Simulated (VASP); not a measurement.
# Rh in VASP: single point with PBE

Aim: the single point of Rh with PBE.

Everything below comes from runs of VASP 6.6.1. Logs are shortened: lines on timing, memory, paths and dates and some standing lists are left out, and cuts for length are marked.

**1. The cell of the first run**

The cell holds a wire or tube with vacuum around it, 1 atom: a = 6.867 Å, b = 3.071 Å, c = 16.000 Å, α = 90.00°, β = 90.00°, γ = 90.00°.

**2. Single point, PBE**

INCAR reads:

```
SYSTEM = Rh
PREC = Accurate
ENCUT = 400
EDIFF = 1E-6
ISMEAR = -1
SIGMA = 0.08
LREAL = .False.
LASPH = .True.
NELM = 120
ALGO = Normal
ISIF = 2
LWAVE = .False.
LCHARG = .True.
LDIPOL = .True.
IDIPOL = 3
DIPOL = 0.5 0.5 0.500
GGA = PE
LELF = .True.
LVHAR = .True.
LVACPOTAV = .True.
NBANDS = 14
GGA_COMPAT = .False.
NELMDL = -8
```

KPOINTS reads:

```
Automatic mesh
0
Gamma
  6 12 1
  0 0 0
```

POSCAR reads:

```
Rh
1.0
    6.8672413418      0.0000000000      0.0000000000
    0.0000000000      3.0711236916      0.0000000000
    0.0000000000      0.0000000000     16.0000000000
Rh
1
Direct
    0.0000000000      0.0000000000      0.5000000000
```

Potentials or basis: VASP PAW PBE potentials, release 64 (Rh_pv).

The run is started by

```
cat potpaw_PBE.64/Rh_pv/POTCAR > POTCAR
mpirun -np 1 vasp_std > vasp.out
```

OUTCAR:

```text
SYSTEM = Rh
   PREC = Accurate
   ENCUT = 400
   EDIFF = 1E-6
   ISMEAR = -1
   LREAL = .False.
   LASPH = .True.
   NELM = 120
   ISIF = 2
   GGA = PE
   NELMDL = -8

 ion  position               nearest neighbor table
   1  0.000  0.000  0.500-

  LATTYP: Found a simple orthorhombic cell.
 ALAT       =     3.0711236916
 B/A-ratio  =     2.2360679775
 C/A-ratio  =     5.2098194689

  Lattice vectors:

 A1 = (   0.0000000000,  -3.0711236916,   0.0000000000)
 A2 = (   6.8672413418,   0.0000000000,   0.0000000000)
 A3 = (   0.0000000000,   0.0000000000,  16.0000000000)

Analysis of symmetry for initial positions (statically):
=====================================================================
 Subroutine PRICEL returns:
 Original cell was already a primitive cell.

 Routine SETGRP: Setting up the symmetry group for a
 simple orthorhombic supercell.

 Subroutine GETGRP returns: Found  8 space group operations
 (whereof  8 operations were pure point group operations)
 out of a pool of  8 trial point group operations.

The static configuration has the point symmetry D_2h.

Analysis of symmetry for dynamics (positions and initial velocities):
=====================================================================
 Subroutine PRICEL returns:
 Original cell was already a primitive cell.

 Routine SETGRP: Setting up the symmetry group for a
 simple orthorhombic supercell.

 Subroutine GETGRP returns: Found  8 space group operations
 (whereof  8 operations were pure point group operations)
 out of a pool of  8 trial point group operations.

The dynamic configuration has the point symmetry D_2h.

 Subroutine INISYM returns: Found  8 space group operations
 (whereof  8 operations are pure point group operations),
 and found     1 'primitive' translations

----------------------------------------------------------------------------------------

                                     Primitive cell

  volume of cell :     337.4424

  direct lattice vectors                    reciprocal lattice vectors
     6.867241342  0.000000000  0.000000000     0.145618881  0.000000000  0.000000000
     0.000000000  3.071123692  0.000000000     0.000000000  0.325613717  0.000000000
     0.000000000  0.000000000 16.000000000     0.000000000  0.000000000  0.062500000

  length of vectors
     6.867241342  3.071123692 16.000000000     0.145618881  0.325613717  0.062500000

  position of ions in fractional coordinates (direct lattice)
     0.000000000  0.000000000  0.500000000

[... 82 lines left out ...]
   ISYM   =      2    0-nonsym 1-usesym 2-fastsym
   POTIM  = 0.5000    time-step for ionic-motion
   TEBEG  =    0.0;   TEEND  =   0.0 temperature during run
   PSTRESS=    0.0 pullay stress
   NELECT =      15.0000    total number of electrons
   NUPDOWN=      -1.0000    fix difference up-down
   EMIN   =  10.00;   EMAX   =-10.00  energy-range for DOS
   EFERMI =   0.00;   METHOD = LEGACY
   ISMEAR =    -1;   SIGMA  =   0.08  broadening in eV -4-tet -1-fermi 0-gaus
   EFERMI_NEDOS =   21; number of points for ismear=-14 and -15
   IALGO  =     38    algorithm
   IMIX   =      4    mixing-type and parameters
     AMIX     =   0.40;   BMIX     =  1.00
     AMIX_MAG =   1.60;   BMIX_MAG =  1.00
  volume/ion in A,a.u.               =     337.44      2277.17
  Fermi-wavevector in a.u.,A,eV,Ry     =   0.579925  1.095900  4.575821  0.336313
  Thomas-Fermi vector in A             =   1.623828
   LORBIT       =      0    0 simple, 1 ext, 2 COOP (PROOUT), +10 PAW based schemes
   GGA     = PE    functional components
   LHFCALC =     F    Hartree Fock is set to
   AEXX    =    0.0000 exact exchange contribution
   IVDW    =     0    specifies the selected vdW correction
   LEPSILON=     F    determine dielectric tensor
   LRPA    =     F    only Hartree local field effects (RPA)
 non-spin polarized calculation
  energy-cutoff  :      400.00
  volume of cell :      337.44
 maximum number of plane-waves:      6176
 NGX is ok and might be reduce to    48

 dipolmoment           0.000000      0.000000     -0.000000 electrons x Angstroem

 number of electron      15.0000000 magnetization

 dipolmoment           0.000000      0.000000      0.000000 electrons x Angstroem

 Free energy of the ion-electron system (eV)
  ---------------------------------------------------
  ext. energy  EPLUGINS =         0.00000000
  ---------------------------------------------------
  free energy    TOTEN  =        -2.50636231 eV

  energy without entropy =       -2.30086316  energy(sigma->0) =       -2.40361274

 E-fermi :  -4.1366     XC(G=0):  -1.6578

 val. band max:       -4.1692318759   @ k =   0.5000   0.0833   0.0000
 cond. band min:      -4.1152943958   @ k =   0.0000   0.4167   0.0000
 fundamental gap:      0.0539374801
 Fermi energy:        -4.1365721462

 k-point     1 :       0.0000    0.0000    0.0000
  band No.  band energies     occupation
      1     -49.0852      2.00000
      2     -48.6846      2.00000
      3     -48.6842      2.00000
      4      -6.1568      2.00000
      5      -4.4910      1.97646
      6      -4.4791      1.97272
      7      -4.3267      1.83010
      8      -3.9771      0.23971
      9      -3.9770      0.23942
     10      -1.0274      0.00000
     11      -0.3502      0.00000
     12       0.4838      0.00000
     13       1.3544      0.00000
     14       1.4240      0.00000
[... 377 lines left out ...]
      1     -49.1729      2.00000
      2     -48.6770      2.00000
      3     -48.6764      2.00000
      4      -5.1449      1.99999
      5      -5.1421      1.99999
      6      -4.2495      1.60817
      7      -4.2466      1.59655
      8      -4.1073      0.81879
      9      -1.6403      0.00000
     10       1.7609      0.00000
     11       1.8928      0.00000
     12       2.2831      0.00000
     13       3.8392      0.00000
     14       3.9729      0.00000

 [... further k-points ...]
[... 5 lines left out ...]
  --------------------------------------------------------------------------------------
  -------------------------------------------------------------------------------------
  Total       -0.1593194     -5.3075048     -0.1304791     -0.0000000      0.0000000      0.0000000
  in kB       -0.7564489    -25.2000487     -0.6195153     -0.0000000      0.0000000      0.0000000
  external PRESSURE =      -8.8586709 kB  Pullay stress =       0.0000000 kB

 VOLUME and BASIS-vectors are now :
 -----------------------------------------------------------------------------
  energy-cutoff  :      400.00
  volume of cell :      337.44
      direct lattice vectors                 reciprocal lattice vectors
     6.867241342  0.000000000  0.000000000     0.145618881  0.000000000  0.000000000
     0.000000000  3.071123692  0.000000000     0.000000000  0.325613717  0.000000000
     0.000000000  0.000000000 16.000000000     0.000000000  0.000000000  0.062500000

 POSITION                                       TOTAL-FORCE (eV/Angst)
 -----------------------------------------------------------------------------------
      0.00000      0.00000      8.00000         0.000000      0.000000      0.000000
 -----------------------------------------------------------------------------------
    total drift:                                0.000000      0.000000      0.000000

  FREE ENERGIE OF THE ION-ELECTRON SYSTEM (eV)
  ---------------------------------------------------
  free  energy   TOTEN  =        -2.5063623109 eV

  energy  without entropy=       -2.3008631631  energy(sigma->0) =       -2.40361274

 vacuum level on the upper side and lower side of the slab         0.706         0.706
```

stdout:

```text
POSCAR found type information on POSCAR Rh
 POSCAR found :  1 types and       1 ions
 scaLAPACK will be used
 LDA part: xc-table for (Slater+PW92), standard interpolation
 POSCAR, INCAR and KPOINTS ok, starting setup
 FFT: planning ... GRIDC
 FFT: planning ... GRID_SOFT
 FFT: planning ... GRID
 WAVECAR not read
 entering main loop
 -----------------------------------------------------------------------------
|                                                                             |
|           W    W    AA    RRRRR   N    N  II  N    N   GGGG   !!!           |
|           W    W   A  A   R    R  NN   N  II  NN   N  G    G  !!!           |
|           W    W  A    A  R    R  N N  N  II  N N  N  G       !!!           |
|           W WW W  AAAAAA  RRRRR   N  N N  II  N  N N  G  GGG   !            |
|           WW  WW  A    A  R   R   N   NN  II  N   NN  G    G                |
|           W    W  A    A  R    R  N    N  II  N    N   GGGG   !!!           |
|                                                                             |
|     Did not find any points to average over, which means that no vacuum     |
|     field-free region was found. Please increase the size of  your cell     |
|     in the dimension of the dipole correction to obtain accurate            |
|     workfunction values.                                                    |
|                                                                             |
 -----------------------------------------------------------------------------
```

Run time: 2.3 min. Hardware: 1 thread of Intel Xeon 8481C, shared host; peak memory 0.34 GiB.

What came out:

```yaml
Free_energy: -2.5064 eV
Band_gap_on_the_k_mesh: zero (an odd number of electrons rules out a gap without spin polarisation)
```

The gap in the log of VASP goes by the Fermi energy; the results here count the filled bands.